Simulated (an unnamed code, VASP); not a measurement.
**AlBSb2: VASP beside the unnamed code**

Contents of INCAR:

```
  ALGO = Normal
  EDIFF = 1E-7
  ENCUT = 520
  GGA = PE
  ISIF = 2
  ISMEAR = 0
  LASPH = T
  LCHARG = T
  LELF = T
  LREAL = F
  LVHAR = T
  LWAVE = F
  NBANDS = 26
  NELM = 60
  PREC = Accurate
  SIGMA = 0.01
```

The input KPOINTS:

```
k-points
0
Gamma
  6 6 6
```

POSCAR

```
AlBSb2
1.0
   -2.9371632902      2.9371632902      5.6557754865
    2.9371632902     -2.9371632902      5.6557754865
    2.9371632902      2.9371632902     -5.6557754865
B Sb Al
2 4 2
Direct
    0.0000000000      0.0000000000      0.0000000000
    0.7500000000      0.2500000000      0.5000000000
    0.3750000000      0.3228987427      0.4478987427
    0.0728987427      0.6250000000     -0.0521012573
    0.8750000000      0.9271012573      0.5521012573
    0.6771012573      0.1250000000      0.0521012573
    0.5000000000      0.5000000000      0.0000000000
    0.2500000000      0.7500000000      0.5000000000
```

Input for the unnamed code:

```yaml
crystal:
  lattice:
    - [-2.9371632902, 2.9371632902, 5.6557754865]
    - [2.9371632902, -2.9371632902, 5.6557754865]
    - [2.9371632902, 2.9371632902, -5.6557754865]
  atoms:
    - { symbol: B, position: [0.0, 0.0, 0.0] }
    - { symbol: Sb, position: [0.375, 0.3228987427, 0.4478987427] }
    - { symbol: B, position: [0.75, 0.25, 0.5] }
    - { symbol: Sb, position: [0.0728987427, 0.625, -0.0521012573] }
    - { symbol: Al, position: [0.5, 0.5, 0.0] }
    - { symbol: Sb, position: [0.875, 0.9271012573, 0.5521012573] }
    - { symbol: Al, position: [0.25, 0.75, 0.5] }
    - { symbol: Sb, position: [0.6771012573, 0.125, 0.0521012573] }
kpoints:
  mp_grid: { grid: [6, 6, 6] }
hamiltonian:
  xc: pbe
scf:
  occupations: { method: fixed }
  n_extra_bands: 6
output:
  forces: true
  stress: true
  eigenvalues: true
```

Alike in both runs: task single point; functional PBE; k mesh 6 × 6 × 6; no spin polarisation.

|  | VASP | unnamed code |
| --- | --- | --- |
| version | VASP 6.6.1 | unnamed code |
| potentials or method | VASP PAW PBE potentials, release 64 (B, Sb, Al) | plane waves, PAW |
| plane-wave cutoff (eV) | 520 | 420 |
| occupations | gaussian, width 0.01 eV | fixed |
| valence electrons in the cell | 32 | 72 |

```csv
,VASP,unnamed code,unnamed code less VASP
gap on the k mesh at the Fermi level (eV),0.68,0.69,+0.009
pressure (GPa),-1.7,-1.9,-0.21
rms of the force components (eV/Å),0.007,0.005,-0.0016
```

VASP's potentials hold 32 valence electrons a cell and the unnamed code's 72, so a difference there can come from the potentials and not from the codes.

Neither program's run includes spin-orbit coupling.

Time and hardware:

|  | VASP | unnamed code |
| --- | --- | --- |
| wall time | not given | 10 s |
| run on | 1 core | 2 threads |
| processor | Intel Xeon Platinum 8488C (Sapphire Rapids) | Arm Neoverse V2 |
| launch command | `mpirun -np 1 vasp_std > vasp.out` | `dft run input.yaml --threads 2 --pin off --max-ram 3686MiB --backend cpu --events-out ev --progress --plain --runs-dir out` |

Each time is that of a single run on a host shared with other jobs, which can slow it. A run may also have computed things that aren't shown. The unnamed code was a development build.
